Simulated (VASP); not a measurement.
# LaScO3 (Pnma) in VASP: settings compared

The runs below take LaScO3 through single point, with PBE, r2SCAN.

All numbers are computed with VASP 6.6.1; they aren't measurements. Logs are shortened: lines on timing, memory, paths and dates and some standing lists are left out, and cuts for length are marked.

### 1 The cell of the first run

The structure is orthorhombic, space group Pnma (No. 62). The conventional cell has a = 5.796 Å, b = 8.096 Å, c = 5.678 Å, α = 90.00°, β = 90.00°, γ = 90.00°. La (site symmetry m) has 8 O at 2.39 to 2.89 Å within 3.2 Å. Sc (site symmetry -1) has 6 O at 2.10 to 2.11 Å within 2.8 Å. Within 2.8 Å of O (site symmetry m) lie 2 Sc at 2.11 Å and 2 La at 2.39 to 2.53 Å. O (site symmetry 1) has 2 Sc at 2.10 to 2.11 Å and 4 La at 2.42 to 3.59 Å and 10 O at 2.93 to 3.42 Å within 3.6 Å.

### 2 Single point, PBE

INCAR reads:

```
PREC = Accurate
ENCUT = 600
EDIFF = 1E-6
ISMEAR = -1
SIGMA = 0.02
LREAL = False
LASPH = True
NELM = 200
ALGO = Normal
ISIF = 2
LWAVE = False
LCHARG = False
GGA = PE
NBANDS = 96
GGA_COMPAT = False
LMAXMIX = 6
```

KPOINTS reads:

```
regular mesh
0
Gamma
  4 4 4
```

POSCAR reads:

```
LaScO3
1.0
    5.7959041260      0.0000000000      0.0000000000
    0.0000000000      8.0960934062      0.0000000000
    0.0000000000      0.0000000000      5.6783845525
La Sc O
4 4 12
Direct
    0.9560935503      0.2500000000      0.0109150152
    0.5439064497      0.7500000000      0.5109150152
    0.4560935503      0.2500000000      0.4890849848
    0.0439064497      0.7500000000      0.9890849848
    0.5000000000      0.0000000000      0.0000000000
    0.0000000000      0.0000000000      0.5000000000
    0.0000000000      0.5000000000      0.5000000000
    0.5000000000      0.5000000000      0.0000000000
    0.5321522222      0.2500000000      0.9020175312
    0.9678477778      0.7500000000      0.4020175312
    0.0321522222      0.2500000000      0.5979824688
    0.4678477778      0.7500000000      0.0979824688
    0.2958309834      0.9478736458      0.7042926353
    0.2041690166      0.0521263542      0.2042926353
    0.7958309834      0.5521263542      0.7957073647
    0.7041690166      0.4478736458      0.2957073647
    0.7041690166      0.0521263542      0.2957073647
    0.7958309834      0.9478736458      0.7957073647
    0.2041690166      0.4478736458      0.2042926353
    0.2958309834      0.5521263542      0.7042926353
```

Potentials or basis: VASP PAW PBE potentials, release 64 (La, Sc_sv, O).

On the command line:

```console
$ cat potpaw_PBE.64/La/POTCAR potpaw_PBE.64/Sc_sv/POTCAR potpaw_PBE.64/O/POTCAR > POTCAR
$ mpirun -np 1 vasp_std > vasp.out
```

OUTCAR:

```text
PREC = Accurate
   ENCUT = 600
   EDIFF = 1E-6
   ISMEAR = -1
   LREAL = False
   LASPH = True
   NELM = 200
   ISIF = 2
   GGA = PE

 ion  position               nearest neighbor table
   1  0.956  0.250  0.011-  11 2.39  14 2.42  19 2.42   9 2.53  17 2.70  16 2.70   5 3.33   8 3.33
                             7 3.45   6 3.45   6 3.55   7 3.55
   2  0.544  0.750  0.511-  12 2.39  13 2.42  20 2.42  10 2.53  18 2.70  15 2.70   6 3.33   7 3.33
                             5 3.45   8 3.45   5 3.55   8 3.55
   3  0.456  0.250  0.489-   9 2.39  16 2.42  17 2.42  11 2.53  14 2.70  19 2.70   6 3.33   7 3.33
                             5 3.45   8 3.45   5 3.55   8 3.55
   4  0.044  0.750  0.989-  10 2.39  15 2.42  18 2.42  12 2.53  13 2.70  20 2.70   5 3.33   8 3.33
                             7 3.45   6 3.45   6 3.55   7 3.55
   5  0.500  0.000  0.000-  13 2.10  17 2.10   9 2.11  12 2.11  14 2.11  18 2.11   1 3.33   4 3.33
                             3 3.45   2 3.45   2 3.55   3 3.55
   6  0.000  0.000  0.500-  14 2.10  18 2.10  10 2.11  11 2.11  17 2.11  13 2.11   2 3.33   3 3.33
                             1 3.45   4 3.45   1 3.55   4 3.55
   7  0.000  0.500  0.500-  15 2.10  19 2.10  10 2.11  11 2.11  16 2.11  20 2.11   2 3.33   3 3.33
                             1 3.45   4 3.45   1 3.55   4 3.55
   8  0.500  0.500  0.000-  16 2.10  20 2.10   9 2.11  12 2.11  19 2.11  15 2.11   1 3.33   4 3.33
                             3 3.45   2 3.45   2 3.55   3 3.55
   9  0.532  0.250  0.902-   5 2.11   8 2.11   3 2.39   1 2.53
  10  0.968  0.750  0.402-   6 2.11   7 2.11   4 2.39   2 2.53
  11  0.032  0.250  0.598-   6 2.11   7 2.11   1 2.39   3 2.53
  12  0.468  0.750  0.098-   5 2.11   8 2.11   2 2.39   4 2.53
  13  0.296  0.948  0.704-   5 2.10   6 2.11   2 2.42   4 2.70
  14  0.204  0.052  0.204-   6 2.10   5 2.11   1 2.42   3 2.70
  15  0.796  0.552  0.796-   7 2.10   8 2.11   4 2.42   2 2.70
  16  0.704  0.448  0.296-   8 2.10   7 2.11   3 2.42   1 2.70
  17  0.704  0.052  0.296-   5 2.10   6 2.11   3 2.42   1 2.70
  18  0.796  0.948  0.796-   6 2.10   5 2.11   4 2.42   2 2.70
  19  0.204  0.448  0.204-   7 2.10   8 2.11   1 2.42   3 2.70
  20  0.296  0.552  0.704-   8 2.10   7 2.11   2 2.42   4 2.70

  LATTYP: Found a simple orthorhombic cell.
 ALAT       =     5.6783845525
 B/A-ratio  =     1.0206959519
 C/A-ratio  =     1.4257740615

  Lattice vectors:

 A1 = (   0.0000000000,   0.0000000000,   5.6783845525)
 A2 = (   5.7959041260,   0.0000000000,   0.0000000000)
 A3 = (   0.0000000000,   8.0960934062,   0.0000000000)

Analysis of symmetry for initial positions (statically):
=====================================================================
 Subroutine PRICEL returns:
 Original cell was already a primitive cell.

 Routine SETGRP: Setting up the symmetry group for a
 simple orthorhombic supercell.

 Subroutine GETGRP returns: Found  8 space group operations
 (whereof  2 operations were pure point group operations)
 out of a pool of  8 trial point group operations.

The static configuration has the point symmetry S_2 .
 The point group associated with its full space group is D_2h.

Analysis of symmetry for dynamics (positions and initial velocities):
=====================================================================
 Subroutine PRICEL returns:
 Original cell was already a primitive cell.

 Routine SETGRP: Setting up the symmetry group for a
 simple orthorhombic supercell.

 Subroutine GETGRP returns: Found  8 space group operations
 (whereof  2 operations were pure point group operations)
 out of a pool of  8 trial point group operations.

The dynamic configuration has the point symmetry S_2 .
 The point group associated with its full space group is D_2h.

 Subroutine INISYM returns: Found  8 space group operations
 (whereof  2 operations are pure point group operations),
 and found     1 'primitive' translations

----------------------------------------------------------------------------------------

                                     Primitive cell

  volume of cell :     266.4535

  direct lattice vectors                    reciprocal lattice vectors
     5.795904126  0.000000000  0.000000000     0.172535635  0.000000000  0.000000000
     0.000000000  8.096093406  0.000000000     0.000000000  0.123516362  0.000000000
     0.000000000  0.000000000  5.678384552     0.000000000  0.000000000  0.176106424

  length of vectors
     5.795904126  8.096093406  5.678384552     0.172535635  0.123516362  0.176106424

  position of ions in fractional coordinates (direct lattice)
     0.956093550  0.250000000  0.010915015
     0.543906450  0.750000000  0.510915015
     0.456093550  0.250000000  0.489084985
     0.043906450  0.750000000  0.989084985
     0.500000000  0.000000000  0.000000000
     0.000000000  0.000000000  0.500000000
[... 12 lines left out ...]
     0.204169017  0.447873646  0.204292635
     0.295830983  0.552126354  0.704292635

  ion indices of the primitive-cell ions
   primitive index   ion index
                 1           1
                 2           2
                 3           3
                 4           4
                 5           5
                 6           6
[... 12 lines left out ...]
                19          19
                20          20

----------------------------------------------------------------------------------------

 KPOINTS: regular mesh

Automatic generation of k-mesh.
 Grid dimensions read from file:
 generate k-points for:    4    4    4

 Generating k-lattice:

  Cartesian coordinates                     Fractional coordinates (reciprocal lattice)
     0.043133909  0.000000000  0.000000000     0.250000000  0.000000000  0.000000000
     0.000000000  0.030879090  0.000000000     0.000000000  0.250000000  0.000000000
     0.000000000  0.000000000  0.044026606     0.000000000  0.000000000  0.250000000

  Length of vectors
     0.043133909  0.030879090  0.044026606

  Shift w.r.t. Gamma in fractional coordinates (k-lattice)
     0.000000000  0.000000000  0.000000000

 Subroutine IBZKPT returns following result:
 ===========================================

 Found     27 irreducible k-points:

 Following reciprocal coordinates:
            Coordinates               Weight
  0.000000  0.000000  0.000000      1.000000
  0.250000  0.000000  0.000000      2.000000
  0.500000  0.000000  0.000000      1.000000
  0.000000  0.250000  0.000000      2.000000
  0.250000  0.250000  0.000000      4.000000
  0.500000  0.250000  0.000000      2.000000
[... 16 lines left out ...]
  0.250000  0.250000  0.500000      4.000000
  0.500000  0.250000  0.500000      2.000000
 [... further k-points ...]
   k-points           NKPTS =     27   k-points in BZ     NKDIM =     27   number of bands    NBANDS=     96
   number of dos      NEDOS =    301   number of ions     NIONS =     20
   total plane-waves  NPLWV = 161280
   dimension x,y,z NGX =    48 NGY =   70 NGZ =   48
   dimension x,y,z NGXF=    96 NGYF=  140 NGZF=   96
   ions per type =               4   4  12
   NGX,Y,Z   is equivalent  to a cutoff of  13.77, 14.37, 14.05 a.u.
   NGXF,Y,Z  is equivalent  to a cutoff of  27.54, 28.75, 28.11 a.u.
 SYSTEM =  unknown system
   PREC   = accura    normal or accurate (medium, high low for compatibility)
   ISTART =      0    job   : 0-new  1-cont  2-samecut
   ICHARG =      2    charge: 1-file 2-atom 10-const
   ISPIN  =      1    spin polarized calculation?
   LNONCOLLINEAR =      F non collinear calculations
   LSORBIT =      F    spin-orbit coupling
   LASPH  =      T    aspherical Exc in radial PAW
   ENCUT  =  600.0 eV  44.10 Ry    6.64 a.u.  11.58 16.17 11.34*2*pi/ulx,y,z
   NELM   =    200;   NELMIN=  2; NELMDL= -5     # of ELM steps
   EDIFF  = 0.1E-05   stopping-criterion for ELM
   LREAL  =      F    real-space projection
   EDIFFG = 0.1E-04   stopping-criterion for IOM
   NSW    =      0    number of steps for IOM
   IBRION =     -1    ionic relax: 0-MD 1-quasi-New 2-CG
   NFREE  =      0    steps in history (QN), initial steepest desc. (CG)
   ISIF   =      2    stress and relaxation
   ISYM   =      2    0-nonsym 1-usesym 2-fastsym
   POTIM  = 0.5000    time-step for ionic-motion
   TEBEG  =    0.0;   TEEND  =   0.0 temperature during run
   PSTRESS=    0.0 pullay stress
   NELECT =     160.0000    total number of electrons
   NUPDOWN=      -1.0000    fix difference up-down
   EMIN   =  10.00;   EMAX   =-10.00  energy-range for DOS
   EFERMI =   0.00;   METHOD = LEGACY
   ISMEAR =    -1;   SIGMA  =   0.02  broadening in eV -4-tet -1-fermi 0-gaus
   EFERMI_NEDOS =   21; number of points for ismear=-14 and -15
   IALGO  =     38    algorithm
   IMIX   =      4    mixing-type and parameters
     AMIX     =   0.40;   BMIX     =  1.00
     AMIX_MAG =   1.60;   BMIX_MAG =  1.00
  volume/ion in A,a.u.               =      13.32        89.91
  Fermi-wavevector in a.u.,A,eV,Ry     =   1.381150  2.609996 25.954155  1.907577
  Thomas-Fermi vector in A             =   2.505961
   LORBIT       =      0    0 simple, 1 ext, 2 COOP (PROOUT), +10 PAW based schemes
   GGA     = PE    functional components
   LHFCALC =     F    Hartree Fock is set to
   AEXX    =    0.0000 exact exchange contribution
   IVDW    =     0    specifies the selected vdW correction
   LEPSILON=     F    determine dielectric tensor
   LRPA    =     F    only Hartree local field effects (RPA)
 non-spin polarized calculation
  energy-cutoff  :      600.00
  volume of cell :      266.45
 maximum number of plane-waves:      8944
 NGX is ok and might be reduce to    48

 number of electron     159.9999985 magnetization

 Free energy of the ion-electron system (eV)
  ---------------------------------------------------
  ext. energy  EPLUGINS =         0.00000000
  ---------------------------------------------------
  free energy    TOTEN  =      -174.69991776 eV

  energy without entropy =     -174.69991776  energy(sigma->0) =     -174.69991776

 E-fermi :   5.6147     XC(G=0): -11.0693

 val. band max:        5.1021350980   @ k =   0.0000   0.0000   0.0000
 cond. band min:       9.0343601059   @ k =   0.0000   0.0000   0.0000
 fundamental gap:      3.9322250079
 Fermi energy:         5.6146595687

 k-point     1 :       0.0000    0.0000    0.0000
  band No.  band energies     occupation
      1     -41.7077      2.00000
      2     -41.7049      2.00000
      3     -41.7024      2.00000
      4     -41.6997      2.00000
      5     -24.8141      2.00000
      6     -24.7844      2.00000
[... 84 lines left out ...]
     91      10.0472      0.00000
     92      10.0958      0.00000

 k-point     2 :       0.2500    0.0000    0.0000
  band No.  band energies     occupation
      1     -41.7069      2.00000
      2     -41.7042      2.00000
      3     -41.7031      2.00000
      4     -41.7005      2.00000
      5     -24.8028      2.00000
      6     -24.7700      2.00000
[... 2079 lines left out ...]
     91      10.0802      0.00000
     92      10.0815      0.00000

 k-point    24 :       0.5000    0.2500    0.5000
  band No.  band energies     occupation
      1     -41.7046      2.00000
      2     -41.7046      2.00000
      3     -41.7027      2.00000
      4     -41.7027      2.00000
      5     -24.7693      2.00000
      6     -24.7693      2.00000
[... 84 lines left out ...]
     91      10.0691      0.00000
     92      10.0702      0.00000

 [... further k-points ...]

 [bands above 92 left out]

------------------------ aborting loop because EDIFF is reached ----------------------------------------

  FORCE on cell =-STRESS in cart. coord.  units (eV):
  Direction    XX          YY          ZZ          XY          YZ          ZX
  --------------------------------------------------------------------------------------
  -------------------------------------------------------------------------------------
  Total        4.2843935      4.4110052      4.1974651      0.0000000      0.0000000      0.0000000
  in kB       25.7619319     26.5232444     25.2392341      0.0000000      0.0000000      0.0000000
  external PRESSURE =      25.8414701 kB  Pullay stress =       0.0000000 kB

 VOLUME and BASIS-vectors are now :
 -----------------------------------------------------------------------------
  energy-cutoff  :      600.00
  volume of cell :      266.45
      direct lattice vectors                 reciprocal lattice vectors
     5.795904126  0.000000000  0.000000000     0.172535635  0.000000000  0.000000000
     0.000000000  8.096093406  0.000000000     0.000000000  0.123516362  0.000000000
     0.000000000  0.000000000  5.678384552     0.000000000  0.000000000  0.176106424

 POSITION                                       TOTAL-FORCE (eV/Angst)
 -----------------------------------------------------------------------------------
      5.54143      2.02402      0.06198        -0.000223     -0.000000     -0.002544
      3.15243      6.07207      2.90117         0.000223     -0.000000     -0.002544
      2.64347      2.02402      2.77721        -0.000223     -0.000000      0.002544
      0.25448      6.07207      5.61640         0.000223     -0.000000      0.002544
      2.89795      0.00000      0.00000         0.000000     -0.000000      0.000000
      0.00000      0.00000      2.83919         0.000000     -0.000000      0.000000
[... 12 lines left out ...]
      1.18334      3.62603      1.16005        -0.050245     -0.088465     -0.053788
      1.71461      4.47007      3.99924         0.050245      0.088465     -0.053788
 -----------------------------------------------------------------------------------
    total drift:                                0.000000     -0.000000      0.000000

  FREE ENERGIE OF THE ION-ELECTRON SYSTEM (eV)
  ---------------------------------------------------
  free  energy   TOTEN  =      -174.6999177645 eV

  energy  without entropy=     -174.6999177645  energy(sigma->0) =     -174.69991776
```

Run time: 32 min. Hardware: 1 thread of Intel Xeon Platinum 8259CL at 2.50GHz (Skylake/Cascade Lake), shared host; peak memory 0.85 GiB.

Results:

```yaml
Free_energy: -174.6999 eV
Pressure: 2.6 GPa
Largest_force: 0.130 eV/Å
Band_gap_on_the_k_mesh: 3.93 eV
```

Forces in eV/Å, atoms in the order of the input:
```
La   0.000  0.000 -0.003
La   0.000  0.000 -0.003
La   0.000  0.000  0.003
La   0.000  0.000  0.003
Sc   0.000  0.000  0.000
Sc   0.000  0.000  0.000
Sc   0.000  0.000  0.000
Sc   0.000  0.000  0.000
O    0.051  0.000 -0.119
O   -0.051  0.000 -0.119
O    0.051  0.000  0.119
O   -0.051  0.000  0.119
O    0.050 -0.088 -0.054
O   -0.050  0.088 -0.054
O    0.050  0.088  0.054
O   -0.050 -0.088  0.054
O   -0.050  0.088  0.054
O    0.050 -0.088  0.054
O   -0.050 -0.088 -0.054
O    0.050  0.088 -0.054
```

Levels at points of the mesh, in eV from the valence-band top:
```tsv
k point	band 76	band 77	band 78	band 79	band 80	band 81	band 82	band 83	band 84	band 85
(0.00, 0.00, 0.00)	-0.27	-0.25	-0.15	-0.02	0.00	3.93	4.21	4.32	4.64	4.67
(0.50, 0.00, 0.00)	-0.55	-0.43	-0.43	-0.11	-0.11	4.49	4.49	4.62	4.62	4.86
(0.00, 0.50, 0.00)	-0.36	-0.23	-0.23	-0.17	-0.17	4.25	4.25	4.58	4.58	4.63
(0.50, 0.50, 0.00)	-0.75	-0.26	-0.26	-0.26	-0.26	4.59	4.59	4.59	4.59	4.89
(0.00, 0.00, 0.50)	-0.41	-0.32	-0.32	-0.14	-0.14	4.39	4.39	4.61	4.61	4.71
(0.50, 0.00, 0.50)	-0.34	-0.31	-0.31	-0.25	-0.25	4.20	4.20	4.60	4.60	4.89
(0.00, 0.50, 0.50)	-0.47	-0.30	-0.30	-0.17	-0.17	4.49	4.49	4.50	4.50	4.76
(0.50, 0.50, 0.50)	-0.52	-0.27	-0.27	-0.27	-0.27	4.45	4.45	4.45	4.45	4.91
```

Caveat: spin-orbit coupling is left out, which moves the levels of the heavy elements.

### 3 Single point, r2SCAN

POSCAR is that of step 2.

INCAR.step1 reads:

```
ALGO = Normal ; EDIFF = 1E-5
ENCUT = 660 ; GGA = PE
GGA_COMPAT = F ; ISMEAR = 0
KPAR = 4 ; LASPH = T
LCHARG = F ; LMAXMIX = 6
LREAL = F ; LWAVE = T
NBANDS = 96 ; NELM = 200
PREC = Accurate ; SIGMA = 0.01
```

INCAR.step2 reads:

```
ALGO = Normal ; EDIFF = 1E-6
ENCUT = 660 ; GGA_COMPAT = F
ISIF = 2 ; ISMEAR = 0
ISTART = 1 ; KPAR = 4
LASPH = T ; LCHARG = T
LMAXMIX = 6 ; LMIXTAU = T
LREAL = F ; LVHAR = T
LWAVE = F ; METAGGA = R2SCAN
NBANDS = 96 ; NELM = 200
PREC = Accurate ; SIGMA = 0.01
```

KPOINTS reads:

```
k-points
0
Gamma
  4 4 4
```

Potentials or basis: VASP PAW PBE potentials, release 64 (La, Sc_sv, O).

On the command line:

```console
$ cat potpaw_PBE.64/La/POTCAR potpaw_PBE.64/Sc_sv/POTCAR potpaw_PBE.64/O/POTCAR > POTCAR
$ cp INCAR.step1 INCAR
$ mpirun -np 4 vasp_std > vasp.out
$ cp INCAR.step2 INCAR
$ mpirun -np 4 vasp_std > vasp.out
```

Wall time 44 min (4 MPI ranks of Oxide Virtual Turin-like, shared host); peak memory 0.98 GiB.

The run converged. Its results:

```
Free energy            : -313.3393 eV
Pressure               : 0.4 GPa
Largest force          : 0.068 eV/Å
Band gap on the k mesh : 4.52 eV
```

Forces in eV/Å, atoms in the order of the input:
```
La   0.007  0.000 -0.002
La  -0.007  0.000 -0.002
La   0.007  0.000  0.002
La  -0.007  0.000  0.002
Sc   0.000  0.000  0.000
Sc   0.000  0.000  0.000
Sc   0.000  0.000  0.000
Sc   0.000  0.000  0.000
O    0.025  0.000 -0.064
O   -0.025  0.000 -0.064
O    0.025  0.000  0.064
O   -0.025  0.000  0.064
O    0.025 -0.049 -0.035
O   -0.025  0.049 -0.035
O    0.025  0.049  0.035
O   -0.025 -0.049  0.035
O   -0.025  0.049  0.035
O    0.025 -0.049  0.035
O   -0.025 -0.049 -0.035
O    0.025  0.049 -0.035
```

Levels at points of the mesh, in eV from the valence-band top:
```csv
k point,band 77,band 78,band 79,band 80,band 81,band 82,band 83,band 84
"(0.00, 0.00, 0.00)",-0.23,-0.15,-0.02,0.00,4.52,4.78,4.90,5.27
"(0.50, 0.00, 0.00)",-0.43,-0.43,-0.10,-0.10,5.10,5.10,5.23,5.23
"(0.00, 0.50, 0.00)",-0.23,-0.23,-0.17,-0.17,4.85,4.85,5.17,5.17
"(0.50, 0.50, 0.00)",-0.26,-0.26,-0.26,-0.26,5.19,5.19,5.19,5.19
"(0.00, 0.00, 0.50)",-0.31,-0.31,-0.13,-0.13,4.98,4.98,5.23,5.23
"(0.50, 0.00, 0.50)",-0.30,-0.30,-0.25,-0.25,4.81,4.81,5.21,5.21
"(0.00, 0.50, 0.50)",-0.29,-0.29,-0.16,-0.16,5.08,5.08,5.12,5.12
"(0.50, 0.50, 0.50)",-0.26,-0.26,-0.26,-0.26,5.06,5.06,5.06,5.06
```

Caveat: the PAW data sets were made with another functional, which shifts forces and pressure a little; spin-orbit coupling is left out, which moves the levels of the heavy elements.
